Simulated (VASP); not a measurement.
A run of VASP 6.6.1 is set up as follows.

Contents of POSCAR.step1:

```
Os
1.0
    2.6494853694      0.0000000000      0.0000000000
   -1.3247426847      2.2945216369      0.0000000000
    0.0000000000      0.0000000000      4.1860143924
Os
2
Direct
    0.6666666667      0.3333333333      0.7500000000
    0.3333333333      0.6666666667      0.2500000000
```

File POSCAR.step2:

```
Os
1.0
    2.6782863798      0.0000000000      0.0000000000
   -1.3391431899      2.3194640436      0.0000000000
    0.0000000000      0.0000000000      4.2315181138
Os
2
Direct
    0.6666666667      0.3333333333      0.7500000000
    0.3333333333      0.6666666667      0.2500000000
```

File POSCAR.step3:

```
Os
1.0
    2.7064809400      0.0000000000      0.0000000000
   -1.3532404700      2.3438812489      0.0000000000
    0.0000000000      0.0000000000      4.2760636833
Os
2
Direct
    0.6666666667      0.3333333333      0.7500000000
    0.3333333333      0.6666666667      0.2500000000
```

Contents of POSCAR.step4:

```
Os
1.0
    2.7341000000      0.0000000000      0.0000000000
   -1.3670500000      2.3678000565      0.0000000000
    0.0000000000      0.0000000000      4.3197000000
Os
2
Direct
    0.6666666667      0.3333333333      0.7500000000
    0.3333333333      0.6666666667      0.2500000000
```

POSCAR.step5

```
Os
1.0
    2.7611720577      0.0000000000      0.0000000000
   -1.3805860288      2.3912451462      0.0000000000
    0.0000000000      0.0000000000      4.3624720886
Os
2
Direct
    0.6666666667      0.3333333333      0.7500000000
    0.3333333333      0.6666666667      0.2500000000
```

File POSCAR.step6:

```
Os
1.0
    2.7877234178      0.0000000000      0.0000000000
   -1.3938617089      2.4142392985      0.0000000000
    0.0000000000      0.0000000000      4.4044215090
Os
2
Direct
    0.6666666667      0.3333333333      0.7500000000
    0.3333333333      0.6666666667      0.2500000000
```

The input POSCAR.step7:

```
Os
1.0
    2.8137784179      0.0000000000      0.0000000000
   -1.4068892089      2.4368035905      0.0000000000
    0.0000000000      0.0000000000      4.4455867128
Os
2
Direct
    0.6666666667      0.3333333333      0.7500000000
    0.3333333333      0.6666666667      0.2500000000
```

File INCAR:

```
SYSTEM = Os
GGA = PS ; ISMEAR = 1
SIGMA = 0.05 ; LWAVE = .FALSE.
LCHARG = .FALSE. ; ISIF = 2
NSW = 0 ; PREC = Accurate
LASPH = .TRUE. ; LREAL = .FALSE.
ALGO = Normal ; EDIFF = 1E-7
NELM = 120 ; GGA_COMPAT = .FALSE.
ENCUT = 720
```

File KPOINTS:

```
Automatic mesh
0
Gamma
  22 22 12
  0 0 0
```

Potentials or basis: VASP PAW PBE potentials, release 64 (Os).

Run with:

```sh
$ cat potpaw_PBE.64/Os/POTCAR > POTCAR
$ cp POSCAR.step1 POSCAR
$ mpirun -np 1 vasp_std > vasp.out
$ cp POSCAR.step2 POSCAR
$ mpirun -np 1 vasp_std > vasp.out
$ cp POSCAR.step3 POSCAR
$ mpirun -np 1 vasp_std > vasp.out
$ cp POSCAR.step4 POSCAR
$ mpirun -np 1 vasp_std > vasp.out
$ cp POSCAR.step5 POSCAR
$ mpirun -np 1 vasp_std > vasp.out
$ cp POSCAR.step6 POSCAR
$ mpirun -np 1 vasp_std > vasp.out
$ cp POSCAR.step7 POSCAR
$ mpirun -np 1 vasp_std > vasp.out
```

Problem. Predict the bulk modulus at fixed shape and positions.

Solution. 443 GPa.

Problem. Estimate the equilibrium volume.

Solution. 13.91 Å³/atom.

Problem. Predict the pressure derivative of the bulk modulus.

Solution. 4.9.

Energy against volume, from the lowest point:
```
volume (Å³/atom)  energy (meV/atom)
          12.724             165.90
          13.143              64.72
          13.563              12.04
          13.982               0.00
          14.402              21.98
          14.821              72.39
          15.241             146.52
```

Caveat: the cell was scaled at fixed shape and fractional positions, which overstates the stiffness of a crystal with free parameters, most of all of layers and chains; the PAW data sets were made with another functional, which shifts forces and pressure a little.

Run time: the PBEsol equation of state behind this (2 atoms in its input) needed 13 min (wall time) on one MPI rank of Intel Xeon Platinum 8488C (Sapphire Rapids). The host was shared with other jobs.
